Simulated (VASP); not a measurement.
# MnB4W (P6/mmm) in VASP: further runs

The runs below take MnB4W through single point, with PBE.

Program: VASP 6.6.1. These are calculated values, not measurements. Logs are shortened: lines on timing, memory, paths and dates and some standing lists are left out, and cuts for length are marked.

## 1. The cell of the first run

The structure is hexagonal, space group P6/mmm (No. 191). Conventional cell: a = 3.009 Å, b = 3.009 Å, c = 6.309 Å, α = 90.00°, β = 90.00°, γ = 120.00°. Mn (site symmetry 6/mmm) has 12 B at 2.29 Å and 6 Mn at 3.01 Å and 2 W at 3.15 Å within 3.2 Å. B (site symmetry 3m) has 3 B at 1.74 Å and 3 Mn at 2.29 Å within 2.3 Å. Within 3.2 Å of W (site symmetry 6/mmm) lie 12 B at 2.41 Å and 6 W at 3.01 Å and 2 Mn at 3.15 Å.

The cell was generated, and may not be a known phase.

## 2. Single point, PBE, collinear spin

INCAR

```
ALGO = Normal
EDIFF = 1E-6
ENCUT = 500
GGA = PE
GGA_COMPAT = False
ISIF = 2
ISMEAR = 0
ISPIN = 2
LASPH = True
LCHARG = False
LMAXMIX = 4
LORBIT = 11
LREAL = False
LWAVE = False
MAGMOM = 2.1 0 0 0 0 -0.16
NBANDS = 32
NELM = 200
PREC = Accurate
SIGMA = 0.1
```

KPOINTS

```
k-points
0
Gamma
  12 12 6
```

POSCAR

```
MnB4W
1.0
    3.0091543206      0.0000000000      0.0000000000
   -1.5045771603      2.6060040856      0.0000000000
    0.0000000000      0.0000000000      6.3091425236
Mn B W
1 4 1
Direct
    0.0000000000      0.0000000000      0.0000000000
    0.3333333333      0.6666666667      0.7639504965
    0.6666666667      0.3333333333      0.7639504965
    0.6666666667      0.3333333333      0.2360495035
    0.3333333333      0.6666666667      0.2360495035
    0.0000000000      0.0000000000      0.5000000000
```

Potentials or basis: VASP PAW PBE potentials, release 64 (Mn_pv, B, W_sv).

Command:

```console
$ cat potpaw_PBE.64/Mn_pv/POTCAR potpaw_PBE.64/B/POTCAR potpaw_PBE.64/W_sv/POTCAR > POTCAR
$ mpirun -np 1 vasp_std > vasp.out
```

OUTCAR:

```text
EDIFF = 1E-6
   ENCUT = 500
   GGA = PE
   ISIF = 2
   ISMEAR = 0
   ISPIN = 2
   LASPH = True
   LORBIT = 11
   LREAL = False
   NELM = 200
   PREC = Accurate

 ion  position               nearest neighbor table
   1  0.000  0.000  0.000-   2 2.29   3 2.29   4 2.29   5 2.29   3 2.29   4 2.29   2 2.29   5 2.29
                             3 2.29   4 2.29   2 2.29   5 2.29   6 3.15   6 3.15
   2  0.333  0.667  0.764-   3 1.74   3 1.74   3 1.74   1 2.29   1 2.29   1 2.29   6 2.41   6 2.41
                             6 2.41
   3  0.667  0.333  0.764-   2 1.74   2 1.74   2 1.74   1 2.29   1 2.29   1 2.29   6 2.41   6 2.41
                             6 2.41
   4  0.667  0.333  0.236-   5 1.74   5 1.74   5 1.74   1 2.29   1 2.29   1 2.29   6 2.41   6 2.41
                             6 2.41
   5  0.333  0.667  0.236-   4 1.74   4 1.74   4 1.74   1 2.29   1 2.29   1 2.29   6 2.41   6 2.41
                             6 2.41
   6  0.000  0.000  0.500-   2 2.41   3 2.41   4 2.41   5 2.41   3 2.41   4 2.41   2 2.41   5 2.41
                             3 2.41   4 2.41   2 2.41   5 2.41   1 3.15   1 3.15

  LATTYP: Found a hexagonal cell.
 ALAT       =     3.0091543206
 C/A-ratio  =     2.0966497067

  Lattice vectors:

 A1 = (   3.0091543206,   0.0000000000,   0.0000000000)
 A2 = (  -1.5045771603,   2.6060040856,   0.0000000000)
 A3 = (   0.0000000000,   0.0000000000,   6.3091425236)

Analysis of symmetry for initial positions (statically):
=====================================================================
 Subroutine PRICEL returns:
 Original cell was already a primitive cell.

 Routine SETGRP: Setting up the symmetry group for a
 hexagonal supercell.

 Subroutine GETGRP returns: Found 24 space group operations
 (whereof 24 operations were pure point group operations)
 out of a pool of 24 trial point group operations.

The static configuration has the point symmetry D_6h.

Analysis of symmetry for dynamics (positions and initial velocities):
=====================================================================
 Subroutine PRICEL returns:
 Original cell was already a primitive cell.

 Routine SETGRP: Setting up the symmetry group for a
 hexagonal supercell.

 Subroutine GETGRP returns: Found 24 space group operations
 (whereof 24 operations were pure point group operations)
 out of a pool of 24 trial point group operations.

The dynamic configuration has the point symmetry D_6h.

Analysis of structural, dynamic, and magnetic symmetry:
=====================================================================
 Subroutine PRICEL returns:
 Original cell was already a primitive cell.

 Routine SETGRP: Setting up the symmetry group for a
 hexagonal supercell.
[... 153 lines left out ...]

 Free energy of the ion-electron system (eV)
  ---------------------------------------------------
  ext. energy  EPLUGINS =         0.00000000
  ---------------------------------------------------
  free energy    TOTEN  =       -50.05939175 eV

  energy without entropy =      -50.04813553  energy(sigma->0) =      -50.05376364

 E-fermi :  11.3277     XC(G=0): -13.4084

 val. band max:       11.3264540572   @ k =   0.2500   0.0833   0.3333
 cond. band min:      11.3283893859   @ k =   0.0833   0.0000   0.3333
 fundamental gap:      0.0019353287
 Fermi energy:        11.3277198425

 spin component 1

 k-point     1 :       0.0000    0.0000    0.0000
  band No.  band energies     occupation
      1     -63.8997      1.00000
      2     -38.4365      1.00000
      3     -38.2028      1.00000
      4     -38.2028      1.00000
      5     -28.3187      1.00000
      6     -27.8677      1.00000
[... 805 lines left out ...]
     30      19.8048      0.00000
     31      21.9607      0.00000

 [... further k-points ...]

 spin component 2

 k-point     1 :       0.0000    0.0000    0.0000
  band No.  band energies     occupation
      1     -63.9272      1.00000
      2     -36.1899      1.00000
      3     -35.9325      1.00000
      4     -35.9325      1.00000
      5     -28.3467      1.00000
      6     -27.9088      1.00000
[... 805 lines left out ...]
     30      20.0764      0.00000
     31      21.9695      0.00000

 [... further k-points ...]

 [bands above 31 left out]

------------------------ aborting loop because EDIFF is reached ----------------------------------------

  FORCE on cell =-STRESS in cart. coord.  units (eV):
  Direction    XX          YY          ZZ          XY          YZ          ZX
  --------------------------------------------------------------------------------------
  -------------------------------------------------------------------------------------
  Total        0.1205038      0.1205038      0.1251678      0.0000000     -0.0000000      0.0000000
  in kB        3.9023054      3.9023054      4.0533441      0.0000000     -0.0000000      0.0000000
  external PRESSURE =       3.9526517 kB  Pullay stress =       0.0000000 kB

 VOLUME and BASIS-vectors are now :
 -----------------------------------------------------------------------------
  energy-cutoff  :      500.00
  volume of cell :       49.48
      direct lattice vectors                 reciprocal lattice vectors
     3.009154321  0.000000000  0.000000000     0.332319281  0.191864626  0.000000000
    -1.504577160  2.606004086  0.000000000     0.000000000  0.383729253  0.000000000
     0.000000000  0.000000000  6.309142524     0.000000000  0.000000000  0.158500144

 POSITION                                       TOTAL-FORCE (eV/Angst)
 -----------------------------------------------------------------------------------
      0.00000      0.00000      0.00000         0.000000      0.000000      0.000000
     -0.00000      1.73734      4.81987         0.000000      0.000000      0.008817
      1.50458      0.86867      4.81987        -0.000000      0.000000      0.008817
      1.50458      0.86867      1.48927        -0.000000     -0.000000     -0.008817
     -0.00000      1.73734      1.48927        -0.000000     -0.000000     -0.008817
      0.00000      0.00000      3.15457         0.000000      0.000000      0.000000
 -----------------------------------------------------------------------------------
    total drift:                               -0.000000      0.000000      0.000000

  FREE ENERGIE OF THE ION-ELECTRON SYSTEM (eV)
  ---------------------------------------------------
  free  energy   TOTEN  =       -50.0593917531 eV

  energy  without entropy=      -50.0481355256  energy(sigma->0) =      -50.05376364

 total charge

# of ion       s       p       d       tot
------------------------------------------
    1        0.263   6.326   5.294  11.883
    2        0.670   1.338   0.000   2.008
    3        0.670   1.338   0.000   2.008
    4        0.670   1.338   0.000   2.008
    5        0.670   1.338   0.000   2.008
    6        2.283   6.323   3.513  12.119
--------------------------------------------------
tot          5.224  18.001   8.807  32.033

 magnetization (x)

# of ion       s       p       d       tot
------------------------------------------
    1        0.011   0.016   2.083   2.109
    2       -0.002  -0.000   0.000  -0.002
    3       -0.002  -0.000   0.000  -0.002
    4       -0.002  -0.000   0.000  -0.002
    5       -0.002  -0.000   0.000  -0.002
    6        0.000  -0.001  -0.058  -0.058
--------------------------------------------------
tot          0.004   0.015   2.025   2.044
```

OSZICAR:

```text
N       E                     dE             d eps       ncg     rms          rms(c)
DAV:   1     0.367572718827E+03    0.36757E+03   -0.19999E+04 10096   0.133E+03
DAV:   2    -0.380272784501E+02   -0.40560E+03   -0.38781E+03 10240   0.414E+02
DAV:   3    -0.588076592250E+02   -0.20780E+02   -0.20100E+02 11800   0.957E+01
DAV:   4    -0.591527945672E+02   -0.34514E+00   -0.34327E+00 11160   0.118E+01
DAV:   5    -0.591577400669E+02   -0.49455E-02   -0.49404E-02 11832   0.137E+00    0.396E+01
DAV:   6    -0.752914986604E+02   -0.16134E+02   -0.23851E+02 10976   0.865E+01    0.574E+01
DAV:   7    -0.498180082593E+02    0.25473E+02   -0.51612E+01 12208   0.889E+01    0.109E+01
DAV:   8    -0.500846656592E+02   -0.26666E+00   -0.82155E+00 11176   0.137E+01    0.594E+00
DAV:   9    -0.501198664531E+02   -0.35201E-01   -0.23679E+00 12080   0.694E+00    0.449E+00
DAV:  10    -0.500502176701E+02    0.69649E-01   -0.66759E-01 11760   0.426E+00    0.158E+00
DAV:  11    -0.500573853956E+02   -0.71677E-02   -0.17460E-02 11368   0.721E-01    0.439E-01
DAV:  12    -0.500591559217E+02   -0.17705E-02   -0.33163E-03 11400   0.275E-01    0.181E-01
DAV:  13    -0.500593692623E+02   -0.21334E-03   -0.55401E-04 11928   0.125E-01    0.847E-02
DAV:  14    -0.500593828575E+02   -0.13595E-04   -0.35125E-05 11144   0.338E-02    0.421E-02
DAV:  15    -0.500593902423E+02   -0.73848E-05   -0.70027E-06 11032   0.159E-02    0.117E-02
DAV:  16    -0.500593921285E+02   -0.18862E-05   -0.65685E-06  8824   0.131E-02    0.440E-03
DAV:  17    -0.500593917531E+02    0.37545E-06   -0.32240E-07  5752   0.402E-03
   1 F= -.50059392E+02 E0= -.50053764E+02  d E =-.112562E-01  mag=     2.0576
```

Run time: 5.8 min. Hardware: 1 thread of Oxide Virtual Turin-like, shared host; peak memory 0.28 GiB.

What came out:

| Quantity | Value |
| --- | --- |
| Free energy | -50.0594 eV |
| Pressure | 0.4 GPa |
| Largest force | 0.009 eV/Å |
| Net moment | 2.06 μB per cell |
| Site moments | Mn +2.11; B -0.00; W -0.06 μB |
| Valence electrons inside the program's atomic spheres | Mn 11.88; B 2.01; W 12.12 |

Forces on the atoms (eV/Å):
```
Mn   0.000  0.000  0.000
B    0.000  0.000  0.009
B    0.000  0.000  0.009
B    0.000  0.000 -0.009
B    0.000  0.000 -0.009
W    0.000  0.000  0.000
```

Levels at points of the mesh, in eV from the Fermi level:
Spin up:
```
           k point  band 16  band 17  band 18  band 19  band 20  band 21  band 22  band 23  band 24  band 25
(0.00, 0.00, 0.00)    -2.91    -2.52    -2.52    -1.82    -1.82    -1.36    -0.53    -0.53     1.84     1.84
(0.50, 0.00, 0.00)    -4.85    -4.75    -1.54    -1.36    -1.32     1.10     1.80     1.90     2.23     3.24
(0.00, 0.00, 0.50)    -2.57    -2.53    -2.53    -1.77    -1.34    -1.34    -0.10    -0.10     0.97     0.97
(0.50, 0.00, 0.50)    -4.66    -4.51    -1.66    -1.35    -0.25     0.63     1.08     1.78     1.91     2.23
```
Spin down:
| k point | band 14 | band 15 | band 16 | band 17 | band 18 | band 19 | band 20 | band 21 | band 22 | band 23 |
| --- | --- | --- | --- | --- | --- | --- | --- | --- | --- | --- |
| (0.00, 0.00, 0.00) | -3.60 | -2.16 | -2.16 | -1.80 | -1.80 | -1.44 | -1.44 | 0.11 | 0.11 | 0.40 |
| (0.50, 0.00, 0.00) | -4.93 | -4.84 | -4.70 | -3.93 | -0.51 | 0.82 | 1.10 | 1.92 | 1.93 | 2.20 |
| (0.00, 0.00, 0.50) | -3.31 | -3.31 | -1.80 | -1.39 | -1.39 | -1.20 | -1.20 | -0.49 | 0.95 | 0.95 |
| (0.50, 0.00, 0.50) | -5.74 | -5.35 | -4.12 | -3.55 | 0.29 | 0.57 | 0.82 | 1.03 | 1.74 | 2.15 |

Caveat: spin-orbit coupling is left out, which moves the levels of the heavy elements; a cell with one magnetic atom can't hold antiferromagnetic order, which such compounds often take.

## 3. Single point, PBE, collinear spin, ferromagnetic start

INCAR

```
SYSTEM = MnB4W
PREC     = Accurate       ! precision mode
ENCUT    = 500            ! plane-wave cutoff, eV
EDIFF    = 1E-6           ! SCF threshold, eV
ISMEAR   = 0              ! smearing method
SIGMA    = 0.1            ! smearing width, eV
LREAL    = .False.        ! projectors in reciprocal space
LASPH    = .True.         ! aspherical terms in the spheres
NELM     = 200            ! most SCF steps
ALGO     = Normal         ! electronic algorithm
ISIF     = 2              ! what is computed and relaxed
LWAVE    = .False.        ! write WAVECAR
LCHARG   = .False.        ! write CHGCAR
ISPIN    = 2              ! spin polarisation
MAGMOM   = 1.77 0 0 0 0 0 ! initial moments
LORBIT   = 11             ! projections on sites
LMAXMIX  = 4              ! l up to which the mixer works
GGA      = PE             ! functional
NBANDS   = 32             ! bands
GGA_COMPAT= .False.
```

KPOINTS

```
Automatic mesh
0
Gamma
  12 12 6
  0 0 0
```

POSCAR

```
MnB4W
1.0
    3.0091027627      0.0000000000      0.0000000000
   -1.5045513813      2.6059594351      0.0000000000
    0.0000000000      0.0000000000      6.3092816108
Mn B W
1 4 1
Direct
    0.0000000000      0.0000000000      0.0000000000
    0.6666666667      0.3333333333      0.7639682239
    0.6666666667      0.3333333333      0.2360317761
    0.3333333333      0.6666666667      0.7639682239
    0.3333333333      0.6666666667      0.2360317761
    0.0000000000      0.0000000000      0.5000000000
```

Potentials or basis: VASP PAW PBE potentials, release 64 (Mn_pv, B, W_sv).

Command:

```console
$ cat potpaw_PBE.64/Mn_pv/POTCAR potpaw_PBE.64/B/POTCAR potpaw_PBE.64/W_sv/POTCAR > POTCAR
$ mpirun -np 1 vasp_std > vasp.out
```

Run time: 6.3 min. Hardware: 1 thread of Oxide Virtual Turin-like, shared host; peak memory 0.28 GiB.

The run converged. Its results:

* Free energy: -50.0594 eV
* Pressure: 0.4 GPa
* Largest force: 0.008 eV/Å
* Net moment: 2.06 μB per cell
* Site moments: Mn +2.11; B -0.00; W -0.06 μB
* Valence electrons inside the program's atomic spheres: Mn 11.88; B 2.01; W 12.12

Forces on the atoms (eV/Å):
```
Mn   0.000  0.000  0.000
B    0.000  0.000  0.008
B    0.000  0.000 -0.008
B    0.000  0.000  0.008
B    0.000  0.000 -0.008
W    0.000  0.000  0.000
```

Levels at points of the mesh, in eV from the Fermi level:
Spin up:
```csv
k point,band 17,band 18,band 19,band 20,band 21,band 22,band 23,band 24
"(0.00, 0.00, 0.00)",-2.52,-2.52,-1.82,-1.82,-1.36,-0.53,-0.53,1.84
"(0.50, 0.00, 0.00)",-4.74,-1.54,-1.36,-1.32,1.10,1.80,1.90,2.23
"(0.00, 0.00, 0.50)",-2.53,-2.53,-1.77,-1.34,-1.34,-0.10,-0.10,0.97
"(0.50, 0.00, 0.50)",-4.51,-1.66,-1.35,-0.25,0.63,1.08,1.78,1.91
```
Spin down:
```
           k point  band 15  band 16  band 17  band 18  band 19  band 20  band 21  band 22
(0.00, 0.00, 0.00)    -2.16    -2.16    -1.80    -1.80    -1.44    -1.44     0.11     0.11
(0.50, 0.00, 0.00)    -4.84    -4.70    -3.93    -0.51     0.82     1.10     1.92     1.93
(0.00, 0.00, 0.50)    -3.31    -1.80    -1.39    -1.39    -1.20    -1.20    -0.49     0.95
(0.50, 0.00, 0.50)    -5.35    -4.12    -3.55     0.29     0.57     0.82     1.03     1.74
```

Caveat: spin-orbit coupling is left out, which moves the levels of the heavy elements; a cell with one magnetic atom can't hold antiferromagnetic order, which such compounds often take.
